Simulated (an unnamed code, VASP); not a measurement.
BaTiO3 in VASP and in the unnamed code

```
Ba Ti O
1.0
     3.97224    0.00000    0.00000
     0.00000    3.97224    0.00000
     0.00000    0.00000    4.11260
Ba Ti O
1 1 3
Direct
  0.00000 0.00000 0.99559
  0.50000 0.50000 0.47750
  0.50000 0.50000 0.03459
  0.50000 0.00000 0.51766
  0.00000 0.50000 0.51766
```

Alike in both runs: task single point; functional r2SCAN; k mesh 8 × 8 × 8; occupations gaussian, width 0.02 eV; no spin polarisation.

```csv
,VASP,unnamed code
version,VASP 6.6.1,unnamed code
potentials or method,"VASP PAW PBE potentials, release 64 (Ba_sv, Ti_sv, O)","scalar-relativistic, plane waves, PAW"
plane-wave cutoff (eV),660,500
valence electrons in the cell,40,40
```

The unnamed code gave:

| Property | Result |
| --- | --- |
| gap on the k mesh at the Fermi level (eV) | 2.23 |
| least direct gap on the mesh (eV) | 2.70 |
| pressure (GPa) | 0.0 |
| traceless stress, the component that is largest in VASP (GPa) | 0.00 |
| rms of the force components (eV/Å) | 0.000 |

**Question.** What did VASP give for the same quantities?

**Answer.** gap on the k mesh at the Fermi level (eV): 2.21; least direct gap on the mesh (eV): 2.71; pressure (GPa): 1.7; traceless stress, the component that is largest in VASP (GPa): 0.10; rms of the force components (eV/Å): 0.059.

VASP's potentials were made for PBE, not for r2SCAN. Atom by atom the forces differ by 0.059 eV/Å (rms over components). The functional is the same, so the differences come from potentials, cutoffs and numerics.

Neither program's run includes spin-orbit coupling.

Run times:

|  | VASP | unnamed code |
| --- | --- | --- |
| wall time | not given | 6 s |
| run on | 1 core | 8 threads |
| processor | virtual AMD Turin | Arm Neoverse V2 |
| launch command | `mpirun -np 1 vasp_std > vasp.out` | `dft run input.yaml --threads 8 --pin off --max-ram 20480MiB --backend cpu --events-out ev --progress --plain --runs-dir out` |

Each time is that of a single run on a shared host, so it is rough. A run may also have computed things that aren't shown. The unnamed code was a development build.
